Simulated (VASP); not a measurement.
# Cr (Im-3m) in VASP: a series of runs

Cr is run at these levels: PBE; tasks: single point, relaxation of cell and atoms.

Program: VASP 6.6.1. These are calculated values, not measurements. Logs are shortened: lines on timing, memory, paths and dates and some standing lists are left out, and cuts for length are marked.

## 1. The cell of the first run

It takes space group Im-3m (No. 229, cubic). The conventional cell has a = 2.848 Å, b = 2.848 Å, c = 2.848 Å, α = 90.00°, β = 90.00°, γ = 90.00°. Cr (site symmetry m-3m) has 14 Cr at 2.47 to 2.85 Å within 3.3 Å.

## 2. Single point, PBE

INCAR

```
PREC     = Accurate       # precision mode
ENCUT    = 520            # plane-wave cutoff, eV
EDIFF    = 1E-6           # SCF threshold, eV
ISMEAR   = 0              # smearing method
SIGMA    = 0.1            # smearing width, eV
LREAL    = F              # projectors in reciprocal space
LASPH    = T              # aspherical terms in the spheres
NELM     = 60             # most SCF steps
ALGO     = Fast           # electronic algorithm
ISIF     = 2              # what is computed and relaxed
LWAVE    = F              # write WAVECAR
LCHARG   = F              # write CHGCAR
GGA      = PE             # functional
NBANDS   = 12             # bands
```

KPOINTS

```
Automatic mesh
0
Gamma
  26 26 26
```

POSCAR

```
Cr
1.0
   -1.4240761252      1.4240761252      1.4240761252
    1.4240761252     -1.4240761252      1.4240761252
    1.4240761252      1.4240761252     -1.4240761252
Cr
1
Direct
    0.0000000000      0.0000000000      0.0000000000
```

Potentials or basis: VASP PAW PBE potentials, release 64 (Cr_pv).

Run with:

```sh
cat potpaw_PBE.64/Cr_pv/POTCAR > POTCAR
mpirun -np 1 vasp_std > vasp.out
```

OUTCAR:

```text
PREC = Accurate
   ENCUT = 520
   EDIFF = 1E-6
   ISMEAR = 0
   LREAL = F
   LASPH = T
   NELM = 60
   ISIF = 2
   GGA = PE

 ion  position               nearest neighbor table
   1  0.000  0.000  0.000-

  LATTYP: Found a body centered cubic cell.
 ALAT       =     2.8481522504

  Lattice vectors:

 A1 = (  -1.4240761252,   1.4240761252,   1.4240761252)
 A2 = (   1.4240761252,  -1.4240761252,   1.4240761252)
 A3 = (   1.4240761252,   1.4240761252,  -1.4240761252)

Analysis of symmetry for initial positions (statically):
=====================================================================
 Subroutine PRICEL returns:
 Original cell was already a primitive cell.

 Routine SETGRP: Setting up the symmetry group for a
 body centered cubic supercell.

 Subroutine GETGRP returns: Found 48 space group operations
 (whereof 48 operations were pure point group operations)
 out of a pool of 48 trial point group operations.

The static configuration has the point symmetry O_h .

Analysis of symmetry for dynamics (positions and initial velocities):
=====================================================================
 Subroutine PRICEL returns:
 Original cell was already a primitive cell.

 Routine SETGRP: Setting up the symmetry group for a
 body centered cubic supercell.

 Subroutine GETGRP returns: Found 48 space group operations
 (whereof 48 operations were pure point group operations)
 out of a pool of 48 trial point group operations.

The dynamic configuration has the point symmetry O_h .

 Subroutine INISYM returns: Found 48 space group operations
 (whereof 48 operations are pure point group operations),
 and found     1 'primitive' translations

----------------------------------------------------------------------------------------

                                     Primitive cell

  volume of cell :      11.5521

  direct lattice vectors                    reciprocal lattice vectors
    -1.424076125  1.424076125  1.424076125     0.000000000  0.351104826  0.351104826
     1.424076125 -1.424076125  1.424076125     0.351104826  0.000000000  0.351104826
     1.424076125  1.424076125 -1.424076125     0.351104826  0.351104826  0.000000000

  length of vectors
     2.466572203  2.466572203  2.466572203     0.496537207  0.496537207  0.496537207

  position of ions in fractional coordinates (direct lattice)
     0.000000000  0.000000000  0.000000000

  ion indices of the primitive-cell ions
   primitive index   ion index
                 1           1

----------------------------------------------------------------------------------------

 KPOINTS: Automatic mesh

Automatic generation of k-mesh.
 Grid dimensions read from file:
 generate k-points for:   26   26   26

 Generating k-lattice:

  Cartesian coordinates                     Fractional coordinates (reciprocal lattice)
     0.000000000  0.013504032  0.013504032     0.038461538  0.000000000  0.000000000
     0.013504032  0.000000000  0.013504032     0.000000000  0.038461538  0.000000000
     0.013504032  0.013504032  0.000000000     0.000000000  0.000000000  0.038461538

  Length of vectors
     0.019097585  0.019097585  0.019097585

  Shift w.r.t. Gamma in fractional coordinates (k-lattice)
     0.000000000  0.000000000  0.000000000

 Subroutine IBZKPT returns following result:
 ===========================================

 Found    511 irreducible k-points:

 Following reciprocal coordinates:
            Coordinates               Weight
  0.000000  0.000000  0.000000      1.000000
  0.038462  0.000000  0.000000     12.000000
  0.076923  0.000000  0.000000     12.000000
  0.115385  0.000000  0.000000     12.000000
  0.153846  0.000000  0.000000     12.000000
  0.192308  0.000000  0.000000     12.000000
[... 16 lines left out ...]
  0.346154  0.038462 -0.000000     48.000000
  0.384615  0.038462  0.000000     48.000000
 [... further k-points ...]
   k-points           NKPTS =    511   k-points in BZ     NKDIM =    511   number of bands    NBANDS=     12
   number of dos      NEDOS =    301   number of ions     NIONS =      1
   total plane-waves  NPLWV =   5832
   dimension x,y,z NGX =    18 NGY =   18 NGZ =   18
   dimension x,y,z NGXF=    36 NGYF=   36 NGZF=   36
   ions per type =               1
   NGX,Y,Z   is equivalent  to a cutoff of  12.13, 12.13, 12.13 a.u.
   NGXF,Y,Z  is equivalent  to a cutoff of  24.26, 24.26, 24.26 a.u.
 SYSTEM =  unknown system
   PREC   = accura    normal or accurate (medium, high low for compatibility)
   ISTART =      0    job   : 0-new  1-cont  2-samecut
   ICHARG =      2    charge: 1-file 2-atom 10-const
   ISPIN  =      1    spin polarized calculation?
   LNONCOLLINEAR =      F non collinear calculations
   LSORBIT =      F    spin-orbit coupling
   LASPH  =      T    aspherical Exc in radial PAW
   ENCUT  =  520.0 eV  38.22 Ry    6.18 a.u.   4.59  4.59  4.59*2*pi/ulx,y,z
   NELM   =     60;   NELMIN=  2; NELMDL= -5     # of ELM steps
   EDIFF  = 0.1E-05   stopping-criterion for ELM
   LREAL  =      F    real-space projection
   EDIFFG = 0.1E-04   stopping-criterion for IOM
   NSW    =      0    number of steps for IOM
   IBRION =     -1    ionic relax: 0-MD 1-quasi-New 2-CG
   NFREE  =      0    steps in history (QN), initial steepest desc. (CG)
   ISIF   =      2    stress and relaxation
   ISYM   =      2    0-nonsym 1-usesym 2-fastsym
   POTIM  = 0.5000    time-step for ionic-motion
   TEBEG  =    0.0;   TEEND  =   0.0 temperature during run
   PSTRESS=    0.0 pullay stress
   NELECT =      12.0000    total number of electrons
   NUPDOWN=      -1.0000    fix difference up-down
   EMIN   =  10.00;   EMAX   =-10.00  energy-range for DOS
   EFERMI =   0.00;   METHOD = LEGACY
   ISMEAR =     0;   SIGMA  =   0.10  broadening in eV -4-tet -1-fermi 0-gaus
   EFERMI_NEDOS =   21; number of points for ismear=-14 and -15
   IALGO  =     68    algorithm
   IMIX   =      4    mixing-type and parameters
     AMIX     =   0.40;   BMIX     =  1.00
     AMIX_MAG =   1.60;   BMIX_MAG =  1.00
  volume/ion in A,a.u.               =      11.55        77.96
  Fermi-wavevector in a.u.,A,eV,Ry     =   1.657991  3.133148 37.401498  2.748933
  Thomas-Fermi vector in A             =   2.745648
   LORBIT       =      0    0 simple, 1 ext, 2 COOP (PROOUT), +10 PAW based schemes
   GGA     = PE    functional components
   LHFCALC =     F    Hartree Fock is set to
   AEXX    =    0.0000 exact exchange contribution
   IVDW    =     0    specifies the selected vdW correction
   LEPSILON=     F    determine dielectric tensor
   LRPA    =     F    only Hartree local field effects (RPA)
 non-spin polarized calculation
 RMM-DIIS sequential band-by-band and
 Gauss-broadening in eV      SIGMA  =   0.10
  energy-cutoff  :      520.00
  volume of cell :       11.55
 maximum number of plane-waves:       325
   NGX =  9   NGY =  9   NGZ =  9

 number of electron      11.9999994 magnetization

 Free energy of the ion-electron system (eV)
  ---------------------------------------------------
  ext. energy  EPLUGINS =         0.00000000
  ---------------------------------------------------
  free energy    TOTEN  =        -9.51682883 eV

  energy without entropy =       -9.51274544  energy(sigma->0) =       -9.51478714

 E-fermi :  10.9653     XC(G=0): -13.6733

 val. band max:       10.9627579056   @ k =  -0.3077   0.3462   0.2692
 cond. band min:      10.9691200986   @ k =  -0.3462   0.4231   0.2692
 fundamental gap:      0.0063621930
 Fermi energy:        10.9652937711

 k-point     1 :       0.0000    0.0000    0.0000
  band No.  band energies     occupation
      1     -31.7570      2.00000
      2     -31.7570      2.00000
      3     -31.7570      2.00000
      4       3.1144      2.00000
      5      10.0591      2.00000
      6      10.0591      2.00000
      7      10.0591      2.00000
      8      12.1124      0.00000
      9      12.1124      0.00000
     10      18.0762      0.00000
     11      33.2726      0.00000
     12      33.2726      0.00000

 k-point     2 :       0.0385    0.0000    0.0000
  band No.  band energies     occupation
      1     -31.7709      2.00000
      2     -31.7612      2.00000
      3     -31.7570      2.00000
      4       3.1797      2.00000
      5      10.0336      2.00000
      6      10.0554      2.00000
      7      10.1032      2.00000
      8      12.0829      0.00000
      9      12.1141      0.00000
     10      18.0762      0.00000
     11      33.1217      0.00000
     12      33.2796      0.00000

 k-point     3 :       0.0769    0.0000    0.0000
  band No.  band energies     occupation
      1     -31.8118      2.00000
      2     -31.7737      2.00000
      3     -31.7573      2.00000
      4       3.3732      2.00000
      5       9.9594      2.00000
      6      10.0407      2.00000
      7      10.2343      2.00000
      8      12.0039      0.00000
      9      12.1196      0.00000
     10      18.0761      0.00000
     11      32.6684      0.00000
     12      33.1853      0.00000
[... 286 lines left out ...]
 k-point    23 :       0.3462    0.0385   -0.0000
  band No.  band energies     occupation
      1     -32.5219      2.00000
      2     -31.9998      2.00000
      3     -31.7674      2.00000
      4       6.5065      2.00000
      5       8.7541      2.00000
      6      10.4051      2.00000
      7      12.0008      0.00000
      8      12.3996      0.00000
      9      13.1192      0.00000
     10      18.0739      0.00000
     11      23.6169      0.00000
     12      28.9278      0.00000

 k-point    24 :       0.3846    0.0385    0.0000
  band No.  band energies     occupation
      1     -32.5913      2.00000
      2     -32.0231      2.00000
      3     -31.7679      2.00000
      4       6.5773      2.00000
      5       8.6426      2.00000
      6      10.9380      1.30089
      7      12.0767      0.00000
      8      12.4664      0.00000
      9      13.4956      0.00000
     10      18.0727      0.00000
     11      22.4199      0.00000
     12      28.4857      0.00000

 [... further k-points ...]

------------------------ aborting loop because EDIFF is reached ----------------------------------------

  FORCE on cell =-STRESS in cart. coord.  units (eV):
  Direction    XX          YY          ZZ          XY          YZ          ZX
  --------------------------------------------------------------------------------------
  -------------------------------------------------------------------------------------
  Total       -0.0212613     -0.0212613     -0.0212613      0.0000000     -0.0000000      0.0000000
  in kB       -2.9487691     -2.9487691     -2.9487691      0.0000000     -0.0000000      0.0000000
  external PRESSURE =      -2.9487691 kB  Pullay stress =       0.0000000 kB

 VOLUME and BASIS-vectors are now :
 -----------------------------------------------------------------------------
  energy-cutoff  :      520.00
  volume of cell :       11.55
      direct lattice vectors                 reciprocal lattice vectors
    -1.424076125  1.424076125  1.424076125     0.000000000  0.351104826  0.351104826
     1.424076125 -1.424076125  1.424076125     0.351104826  0.000000000  0.351104826
     1.424076125  1.424076125 -1.424076125     0.351104826  0.351104826  0.000000000

 POSITION                                       TOTAL-FORCE (eV/Angst)
 -----------------------------------------------------------------------------------
      0.00000      0.00000      0.00000         0.000000      0.000000      0.000000
 -----------------------------------------------------------------------------------
    total drift:                                0.000000      0.000000      0.000000

  FREE ENERGIE OF THE ION-ELECTRON SYSTEM (eV)
  ---------------------------------------------------
  free  energy   TOTEN  =        -9.5168288332 eV

  energy  without entropy=       -9.5127454433  energy(sigma->0) =       -9.51478714
```

It took 88 s on 1 thread of Intel Xeon 8259CL, shared host; peak memory 0.17 GiB.

Results:

| Item | Value |
| --- | --- |
| Free energy | -9.5168 eV |
| Pressure | -0.3 GPa |
| Band gap on the k mesh | zero (bands 6 and 7 overlap by 3.35 eV) |

Caveat: the run has no spin polarisation.

## 3. Single point, PBE

INCAR

```
PREC = Accurate
ENCUT = 520
EDIFF = 1E-6
ISMEAR = 0
SIGMA = 0.1
LREAL = F
LASPH = T
NELM = 100
ALGO = Normal
ISIF = 2
LWAVE = F
LCHARG = F
GGA = PE
NBANDS = 12
```

KPOINTS

```
Automatic mesh
0
Gamma
  28 28 28
```

POSCAR

```
Cr
1.0
   -1.4239844554      1.4239844554      1.4239844554
    1.4239844554     -1.4239844554      1.4239844554
    1.4239844554      1.4239844554     -1.4239844554
Cr
1
Direct
    0.0000000000      0.0000000000      0.0000000000
```

Potentials or basis: VASP PAW PBE potentials, release 64 (Cr_pv).

Run with:

```sh
cat potpaw_PBE.64/Cr_pv/POTCAR > POTCAR
mpirun -np 1 vasp_std > vasp.out
```

It took 95 s on 1 thread of Intel Xeon 8259CL, shared host; peak memory 0.19 GiB.

The run converged. Its results:

```
Free energy            : -9.5179 eV
Pressure               : -0.5 GPa
Band gap on the k mesh : zero (bands 6 and 7 overlap by 3.35 eV)
```

Levels at points of the mesh, in eV from the Fermi level:
| k point | band 3 | band 4 | band 5 | band 6 | band 7 | band 8 | band 9 | band 10 |
| --- | --- | --- | --- | --- | --- | --- | --- | --- |
| (0.00, 0.00, 0.00) | -42.76 | -7.88 | -0.94 | -0.94 | -0.94 | 1.11 | 1.11 | 7.08 |
| (0.50, 0.00, 0.00) | -42.76 | -4.46 | -2.49 | 1.09 | 1.11 | 1.45 | 2.80 | 7.07 |
| (0.50, 0.50, 0.50) | -43.39 | -4.34 | -4.34 | 2.41 | 2.41 | 2.41 | 7.07 | 10.58 |

Caveat: the run has no spin polarisation. Spin polarisation is off, so any magnetic state and its effect on volume and gap are missing.

## 4. Relaxation of cell and atoms, PBE

This run uses another cell than the first one, of 11.58 Å³/atom.

INCAR

```
PREC = Accurate
ENCUT = 600
EDIFF = 1E-6
ISMEAR = 0
SIGMA = 0.1
LREAL = False
LASPH = True
NELM = 60
ALGO = Fast
ISIF = 3
LWAVE = False
LCHARG = False
GGA = PE
IBRION = 2
NSW = 100
EDIFFG = -0.01
```

KPOINTS

```
Automatic mesh
0
Gamma
  26 26 26
```

POSCAR

```
Cr
1.0
   -1.4250279643      1.4250279643      1.4250279643
    1.4250279643     -1.4250279643      1.4250279643
    1.4250279643      1.4250279643     -1.4250279643
Cr
1
Direct
    0.0000000000      0.0000000000      0.0000000000
```

Run with:

```sh
cat potpaw_PBE.64/Cr_pv/POTCAR > POTCAR
mpirun -np 1 vasp_std > vasp.out
```

Run time: 3.2 min. Hardware: 1 thread of Intel Xeon 8259CL, shared host; peak memory 0.19 GiB.

It converged, with:

```
Free energy                           : -9.5167 eV
Relaxed volume                        : 11.53 Å³/atom
Relaxed cell                          : a = 2.465 Å, b = 2.465 Å, c = 2.465 Å, α = 109.47°, β = 109.47°, γ = 109.47°
Space group after relaxing (to 0.1 Å) : Im-3m (No. 229)
Energy gained by relaxing             : 0.2 meV/atom
Ionic steps                           : 3
Pressure after relaxing               : -0.1 GPa
Band gap on the k mesh                : zero (bands 6 and 7 overlap by 3.36 eV)
```

Step by step:
```
step  energy change (eV)  largest force (eV/Å)  pressure (GPa)  volume (Å³)
   1              0.0000                0.0000           -1.09        11.58
   2              0.0003                0.0000            1.71        11.44
   3             -0.0002                0.0000           -0.13        11.53
```

Final structure:
```cif
data_structure
_symmetry_space_group_name_H-M 'P 1'
_symmetry_Int_Tables_number 1
_cell_length_a 2.4650
_cell_length_b 2.4650
_cell_length_c 2.4650
_cell_angle_alpha 109.471
_cell_angle_beta 109.471
_cell_angle_gamma 109.471
_cell_volume 11.53
loop_
_atom_site_label
_atom_site_type_symbol
_atom_site_fract_x
_atom_site_fract_y
_atom_site_fract_z
_atom_site_occupancy
Cr1 Cr 0.00000 0.00000 0.00000 1
```

Levels at points of the mesh, in eV from the Fermi level:
| k point | band 2 | band 3 | band 4 | band 5 | band 6 | band 7 | band 8 | band 9 | band 10 |
| --- | --- | --- | --- | --- | --- | --- | --- | --- | --- |
| (0.00, 0.00, 0.00) | -42.72 | -42.72 | -7.86 | -0.91 | -0.91 | -0.91 | 1.15 | 1.15 | 7.11 |
| (0.50, 0.00, 0.00) | -43.01 | -42.73 | -4.43 | -2.46 | 1.13 | 1.15 | 1.49 | 2.85 | 7.11 |
| (0.50, 0.50, 0.50) | -43.35 | -43.35 | -4.32 | -4.32 | 2.45 | 2.45 | 2.45 | 7.11 | 10.63 |

Caveat: the run has no spin polarisation. Spin polarisation is off, so any magnetic state and its effect on volume and gap are missing.

## 5. Overview

```csv
task,cell,k mesh,cutoff (eV),gap on the mesh (eV),pressure (GPa)
single point,"a = 2.467 Å, angles 109.5°, 1 atom",26 × 26 × 26,520,none,-0.3
single point,"a = 2.466 Å, angles 109.5°, 1 atom",28 × 28 × 28,520,none,-0.5
relaxation of cell and atoms,"relaxed from a = 2.468 Å, angles 109.5°, 1 atom",26 × 26 × 26,600,none,-0.1
```

Alike in all rows: level PBE; potentials or basis VASP PAW PBE potentials, release 64 (Cr_pv); no spin polarisation; smearing gaussian 0.1 eV.

Caveats: the run has no spin polarisation.

Absolute energies hang on the potentials; compare differences alone.
